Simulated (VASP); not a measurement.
Input of a VASP 6.6.1 run:

Contents of POSCAR:

```
Te2Mo
1.0
    3.5182000000      0.0000000000      0.0000000000
   -1.7591000000      3.0468505756      0.0000000000
    0.0000000000      0.0000000000     13.9736000000
Te Mo
4 2
Direct
    0.3333333333      0.6666666667      0.6210000000
    0.6666666667      0.3333333333      0.1210000000
    0.3333333333      0.6666666667      0.8790000000
    0.6666666667      0.3333333333      0.3790000000
    0.3333333333      0.6666666667      0.2500000000
    0.6666666667      0.3333333333      0.7500000000
```

The input INCAR.step1:

```
SYSTEM = Te2Mo
PREC = Accurate
ENCUT = 550
ISMEAR = 0
SIGMA = 0.1
LREAL = .False.
LASPH = .True.
NELM = 120
NBANDS = 35
GGA = PE
ALGO = Normal
EDIFF = 1E-5
LWAVE = .True.
LCHARG = .False.
GGA_COMPAT = .False.
```

The input INCAR.step2:

```
SYSTEM = Te2Mo
PREC = Accurate
ENCUT = 550
EDIFF = 1E-6
ISMEAR = 0
SIGMA = 0.1
LREAL = .False.
LASPH = .True.
NELM = 120
ALGO = Normal
ISIF = 2
LWAVE = .False.
LCHARG = .False.
METAGGA = R2SCAN
LMIXTAU = .True.
NBANDS = 35
ISTART = 1
GGA_COMPAT = .False.
```

Contents of KPOINTS:

```
regular mesh
0
Gamma
  6 6 2
  0 0 0
```

Potentials or basis: VASP PAW PBE potentials, release 64 (Te, Mo_sv).

Launch:

```console
$ cat potpaw_PBE.64/Te/POTCAR potpaw_PBE.64/Mo_sv/POTCAR > POTCAR
$ cp INCAR.step1 INCAR
$ mpirun -np 1 vasp_std > vasp.out
$ cp INCAR.step2 INCAR
$ mpirun -np 1 vasp_std > vasp.out
```

(1) Estimate the largest force.

(2) Predict the band gap on the k mesh.

## Answers

(1) 0.048 eV/Å.

(2) 0.94 eV (least direct gap 1.13 eV).

Caveat: the PAW data sets were made with another functional, which shifts forces and pressure a little; spin-orbit coupling is left out, which moves the levels of the heavy elements.

The r2SCAN single point behind this (6 atoms in its input) took 6.4 min of wall time on one MPI rank of Intel Xeon 8481C. The host was shared, so the time is rough.
